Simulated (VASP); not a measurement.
# B3As5 (Immm) in VASP: single point with PBE

Aim: the single point of B3As5 with PBE.

Program: VASP 6.6.1. These are calculated values, not measurements. Logs are shortened: lines on timing, memory, paths and dates and some standing lists are left out, and cuts for length are marked.

### Step 1. The cell of the first run

Symmetry: Immm, No. 71, orthorhombic system. The conventional cell has a = 5.174 Å, b = 5.363 Å, c = 9.985 Å, α = 90.00°, β = 90.00°, γ = 90.00°. B (site symmetry mmm) has 4 As at 2.23 to 2.59 Å within 3.0 Å. B (site symmetry mm2) has 1 B at 1.54 Å and 1 As at 1.99 Å within 2.1 Å. As (site symmetry mmm) has 6 B at 2.59 to 2.79 Å and 6 As at 2.78 to 3.42 Å within 3.5 Å. Within 3.5 Å of As (site symmetry mm2) lie 5 As at 2.64 to 2.78 Å and 6 B at 2.96 to 3.48 Å. Within 2.7 Å of As (site symmetry mm2) lie 2 B at 1.99 to 2.23 Å and 4 As at 2.64 to 2.68 Å.

The cell was generated, and may not be a known phase.

### Step 2. Single point, PBE

INCAR

```
SYSTEM = B3As5
ALGO = Normal
EDIFF = 1E-6
ENCUT = 500
GGA = PE
GGA_COMPAT = .FALSE.
ISIF = 2
ISMEAR = 0
LASPH = .TRUE.
LCHARG = .TRUE.
LELF = .TRUE.
LREAL = .FALSE.
LVHAR = .TRUE.
LWAVE = .FALSE.
NBANDS = 27
NELM = 120
PREC = Accurate
SIGMA = 0.2
```

KPOINTS

```
k-points
0
G
  4 4 4
  0 0 0
```

POSCAR

```
B3As5
1.0
   -2.5871498656      2.6814517704      4.9924034434
    2.5871498656     -2.6814517704      4.9924034434
    2.5871498656      2.6814517704     -4.9924034434
B As
3 5
Direct
    0.0000000000      0.5000000000      0.5000000000
    0.5770448628      0.0770448628      0.5000000000
    0.4229551372      0.9229551372      0.5000000000
    0.0000000000      0.0000000000      0.0000000000
    0.2782187967      0.2782187967      0.0000000000
    0.7217812033      0.7217812033      0.0000000000
    0.7764550047      0.2764550047      0.5000000000
    0.2235449953      0.7235449953      0.5000000000
```

Potentials or basis: VASP PAW PBE potentials, release 64 (B, As).

The run is started by

```console
$ cat potpaw_PBE.64/B/POTCAR potpaw_PBE.64/As/POTCAR > POTCAR
$ mpirun -np 1 vasp_std > vasp.out
```

OUTCAR:

```text
SYSTEM = B3As5
   EDIFF = 1E-6
   ENCUT = 500
   GGA = PE
   ISIF = 2
   ISMEAR = 0
   LASPH = .TRUE.
   LREAL = .FALSE.
   NELM = 120
   PREC = Accurate

 ion  position               nearest neighbor table
   1  0.000  0.500  0.500-   7 2.23   8 2.23
   2  0.577  0.077  0.500-   3 1.54   7 1.99
   3  0.423  0.923  0.500-   2 1.54   8 1.99
   4  0.000  0.000  0.000-   5 2.78   6 2.78
   5  0.278  0.278  0.000-   8 2.64   8 2.64   7 2.68   7 2.68   4 2.78
   6  0.722  0.722  0.000-   7 2.64   7 2.64   8 2.68   8 2.68   4 2.78
   7  0.776  0.276  0.500-   2 1.99   1 2.23   6 2.64   6 2.64   5 2.68   5 2.68
   8  0.224  0.724  0.500-   3 1.99   1 2.23   5 2.64   5 2.64   6 2.68   6 2.68

  LATTYP: Found a body centered orthorhombic cell.
 ALAT       =     5.1742997312
 B/A-ratio  =     1.0364501129
 C/A-ratio  =     1.9296924039

  Lattice vectors:

 A1 = (  -2.5871498656,   2.6814517704,   4.9924034434)
 A2 = (   2.5871498656,  -2.6814517704,   4.9924034434)
 A3 = (   2.5871498656,   2.6814517704,  -4.9924034434)

Analysis of symmetry for initial positions (statically):
=====================================================================
 Subroutine PRICEL returns:
 Original cell was already a primitive cell.

 Routine SETGRP: Setting up the symmetry group for a
 body centered orthorhombic supercell.

 Subroutine GETGRP returns: Found  8 space group operations
 (whereof  8 operations were pure point group operations)
 out of a pool of  8 trial point group operations.

The static configuration has the point symmetry D_2h.

Analysis of symmetry for dynamics (positions and initial velocities):
=====================================================================
 Subroutine PRICEL returns:
 Original cell was already a primitive cell.

 Routine SETGRP: Setting up the symmetry group for a
 body centered orthorhombic supercell.

 Subroutine GETGRP returns: Found  8 space group operations
 (whereof  8 operations were pure point group operations)
 out of a pool of  8 trial point group operations.

The dynamic configuration has the point symmetry D_2h.

 Subroutine INISYM returns: Found  8 space group operations
 (whereof  8 operations are pure point group operations),
 and found     1 'primitive' translations

----------------------------------------------------------------------------------------

                                     Primitive cell

  volume of cell :     138.5356

  direct lattice vectors                    reciprocal lattice vectors
    -2.587149866  2.681451770  4.992403443     0.000000000  0.186466154  0.100152162
     2.587149866 -2.681451770  4.992403443     0.193262867  0.000000000  0.100152162
     2.587149866  2.681451770 -4.992403443     0.193262867  0.186466154  0.000000000

  length of vectors
     6.229576243  6.229576243  6.229576243     0.211660299  0.217671751  0.268551973

  position of ions in fractional coordinates (direct lattice)
     0.000000000  0.500000000  0.500000000
     0.577044863  0.077044863  0.500000000
     0.422955137  0.922955137  0.500000000
     0.000000000  0.000000000  0.000000000
     0.278218797  0.278218797  0.000000000
     0.721781203  0.721781203  0.000000000
     0.776455005  0.276455005  0.500000000
     0.223544995  0.723544995  0.500000000

  ion indices of the primitive-cell ions
   primitive index   ion index
                 1           1
                 2           2
                 3           3
                 4           4
                 5           5
                 6           6
                 7           7
                 8           8

----------------------------------------------------------------------------------------

 KPOINTS: k-points

Automatic generation of k-mesh.
 Grid dimensions read from file:
 generate k-points for:    4    4    4

 Generating k-lattice:

  Cartesian coordinates                     Fractional coordinates (reciprocal lattice)
     0.000000000  0.046616539  0.025038041     0.250000000  0.000000000  0.000000000
     0.048315717  0.000000000  0.025038041     0.000000000  0.250000000  0.000000000
     0.048315717  0.046616539  0.000000000     0.000000000  0.000000000  0.250000000

  Length of vectors
     0.052915075  0.054417938  0.067137993

  Shift w.r.t. Gamma in fractional coordinates (k-lattice)
     0.000000000  0.000000000  0.000000000

 Subroutine IBZKPT returns following result:
 ===========================================

 Found     18 irreducible k-points:

 Following reciprocal coordinates:
            Coordinates               Weight
  0.000000  0.000000  0.000000      1.000000
  0.250000  0.000000 -0.000000      4.000000
  0.500000  0.000000 -0.000000      2.000000
  0.000000  0.250000  0.000000      4.000000
  0.250000  0.250000  0.000000      8.000000
  0.500000  0.250000  0.000000      8.000000
[... 10 lines left out ...]
 -0.250000 -0.250000  0.250000      2.000000
  0.500000  0.500000  0.500000      1.000000
   k-points           NKPTS =     18   k-points in BZ     NKDIM =     18   number of bands    NBANDS=     27
   number of dos      NEDOS =    301   number of ions     NIONS =      8
   total plane-waves  NPLWV = 110592
   dimension x,y,z NGX =    48 NGY =   48 NGZ =   48
   dimension x,y,z NGXF=    96 NGYF=   96 NGZF=   96
   ions per type =               3   5
   NGX,Y,Z   is equivalent  to a cutoff of  12.81, 12.81, 12.81 a.u.
   NGXF,Y,Z  is equivalent  to a cutoff of  25.62, 25.62, 25.62 a.u.
 SYSTEM =  B3As5
   PREC   = accura    normal or accurate (medium, high low for compatibility)
   ISTART =      0    job   : 0-new  1-cont  2-samecut
   ICHARG =      2    charge: 1-file 2-atom 10-const
   ISPIN  =      1    spin polarized calculation?
   LNONCOLLINEAR =      F non collinear calculations
   LSORBIT =      F    spin-orbit coupling
   LASPH  =      T    aspherical Exc in radial PAW
   ENCUT  =  500.0 eV  36.75 Ry    6.06 a.u.  11.36 11.36 11.36*2*pi/ulx,y,z
   NELM   =    120;   NELMIN=  2; NELMDL= -5     # of ELM steps
   EDIFF  = 0.1E-05   stopping-criterion for ELM
   LREAL  =      F    real-space projection
[... 7 lines left out ...]
   TEBEG  =    0.0;   TEEND  =   0.0 temperature during run
   PSTRESS=    0.0 pullay stress
   NELECT =      34.0000    total number of electrons
   NUPDOWN=      -1.0000    fix difference up-down
   EMIN   =  10.00;   EMAX   =-10.00  energy-range for DOS
   EFERMI =   0.00;   METHOD = LEGACY
   ISMEAR =     0;   SIGMA  =   0.20  broadening in eV -4-tet -1-fermi 0-gaus
   EFERMI_NEDOS =   21; number of points for ismear=-14 and -15
   IALGO  =     38    algorithm
   IMIX   =      4    mixing-type and parameters
     AMIX     =   0.40;   BMIX     =  1.00
     AMIX_MAG =   1.60;   BMIX_MAG =  1.00
  volume/ion in A,a.u.               =      17.32       116.86
  Fermi-wavevector in a.u.,A,eV,Ry     =   1.024977  1.936925 14.293975  1.050578
  Thomas-Fermi vector in A             =   2.158793
   LORBIT       =      0    0 simple, 1 ext, 2 COOP (PROOUT), +10 PAW based schemes
   GGA     = PE    functional components
   LHFCALC =     F    Hartree Fock is set to
   AEXX    =    0.0000 exact exchange contribution
   IVDW    =     0    specifies the selected vdW correction
   LEPSILON=     F    determine dielectric tensor
   LRPA    =     F    only Hartree local field effects (RPA)
 non-spin polarized calculation
 Gauss-broadening in eV      SIGMA  =   0.20
  energy-cutoff  :      500.00
  volume of cell :      138.54
 maximum number of plane-waves:      3543
 NGX is ok and might be reduce to    48

 number of electron      34.0000000 magnetization

 Free energy of the ion-electron system (eV)
  ---------------------------------------------------
  ext. energy  EPLUGINS =         0.00000000
  ---------------------------------------------------
  free energy    TOTEN  =       -35.67232538 eV

  energy without entropy =      -35.59187128  energy(sigma->0) =      -35.63209833

 E-fermi :   4.8784     XC(G=0): -10.0721

 val. band max:        4.8627126326   @ k =   0.5000   0.5000   0.0000
 cond. band min:       4.8948526830   @ k =   0.5000   0.2500   0.0000
 fundamental gap:      0.0321400504
 Fermi energy:         4.8784300509

 k-point     1 :       0.0000    0.0000    0.0000
  band No.  band energies     occupation
      1     -10.0412      2.00000
      2      -6.8523      2.00000
      3      -5.7543      2.00000
      4      -5.6161      2.00000
      5      -3.2673      2.00000
      6      -2.9411      2.00000
[... 19 lines left out ...]
     26       9.5213      0.00000
     27      11.1385      0.00000

 k-point     2 :       0.2500    0.0000   -0.0000
  band No.  band energies     occupation
      1      -9.7181      2.00000
      2      -7.5064      2.00000
      3      -5.9550      2.00000
      4      -5.4846      2.00000
      5      -3.7767      2.00000
      6      -3.5647      2.00000
[... 19 lines left out ...]
     26       9.4121      0.00000
     27       9.6016      0.00000

 k-point     3 :       0.5000    0.0000   -0.0000
  band No.  band energies     occupation
      1      -8.9020      2.00000
      2      -8.6672      2.00000
      3      -6.0190      2.00000
      4      -4.8851      2.00000
      5      -4.8532      2.00000
      6      -3.8401      2.00000
[... 414 lines left out ...]
      1      -9.8782      2.00000
      2      -7.0449      2.00000
      3      -6.4647      2.00000
      4      -5.5662      2.00000
      5      -2.8750      2.00000
      6      -2.6716      2.00000
[... 19 lines left out ...]
     26       9.9620      0.00000
     27      10.4491      0.00000

 k-point    18 :       0.5000    0.5000    0.5000
  band No.  band energies     occupation
      1      -9.6724      2.00000
      2      -7.3508      2.00000
      3      -6.8294      2.00000
      4      -5.6909      2.00000
      5      -2.6115      2.00000
      6      -2.0466      2.00000
[... 19 lines left out ...]
     26      10.0016      0.00000
     27      10.4730      0.00000

------------------------ aborting loop because EDIFF is reached ----------------------------------------

  FORCE on cell =-STRESS in cart. coord.  units (eV):
  Direction    XX          YY          ZZ          XY          YZ          ZX
  --------------------------------------------------------------------------------------
  -------------------------------------------------------------------------------------
  Total        0.2456089      0.1096139      0.3590991      0.0000000      0.0000000      0.0000000
  in kB        2.8404916      1.2676960      4.1530165      0.0000000      0.0000000      0.0000000
  external PRESSURE =       2.7537347 kB  Pullay stress =       0.0000000 kB

 VOLUME and BASIS-vectors are now :
 -----------------------------------------------------------------------------
  energy-cutoff  :      500.00
  volume of cell :      138.54
      direct lattice vectors                 reciprocal lattice vectors
    -2.587149866  2.681451770  4.992403443     0.000000000  0.186466154  0.100152162
     2.587149866 -2.681451770  4.992403443     0.193262867  0.000000000  0.100152162
     2.587149866  2.681451770 -4.992403443     0.193262867  0.186466154  0.000000000

 POSITION                                       TOTAL-FORCE (eV/Angst)
 -----------------------------------------------------------------------------------
      2.58715      0.00000      0.00000         0.000000      0.000000     -0.000000
      0.00000      2.68145      0.76928        -0.000000      0.000000     -0.074200
      2.58715      0.00000      4.22313         0.000000     -0.000000      0.074200
      0.00000      0.00000      0.00000         0.000000      0.000000      0.000000
      0.00000      0.00000      2.77796        -0.000000      0.000000      0.013304
      0.00000      0.00000      7.20685         0.000000      0.000000     -0.013304
      0.00000      2.68145      2.76035         0.000000      0.000000      0.045441
      2.58715      0.00000      2.23205        -0.000000     -0.000000     -0.045441
 -----------------------------------------------------------------------------------
    total drift:                               -0.000000     -0.000000     -0.000000

  FREE ENERGIE OF THE ION-ELECTRON SYSTEM (eV)
  ---------------------------------------------------
  free  energy   TOTEN  =       -35.6723253809 eV

  energy  without entropy=      -35.5918712839  energy(sigma->0) =      -35.63209833
```

Wall time 2.4 min (1 thread of Intel Xeon 8259CL, shared host); peak memory 0.33 GiB.

Results:

* Free energy: -35.6723 eV
* Pressure: 0.3 GPa
* Largest force: 0.074 eV/Å
* Band gap on the k mesh: zero (bands 17 and 18 overlap by 1.01 eV)

Forces in eV/Å, atoms in the order of the input:
```
B    0.000  0.000  0.000
B    0.000  0.000 -0.074
B    0.000  0.000  0.074
As   0.000  0.000  0.000
As   0.000  0.000  0.013
As   0.000  0.000 -0.013
As   0.000  0.000  0.045
As   0.000  0.000 -0.045
```

The gap in the log of VASP goes by the Fermi energy; the results here count the filled bands.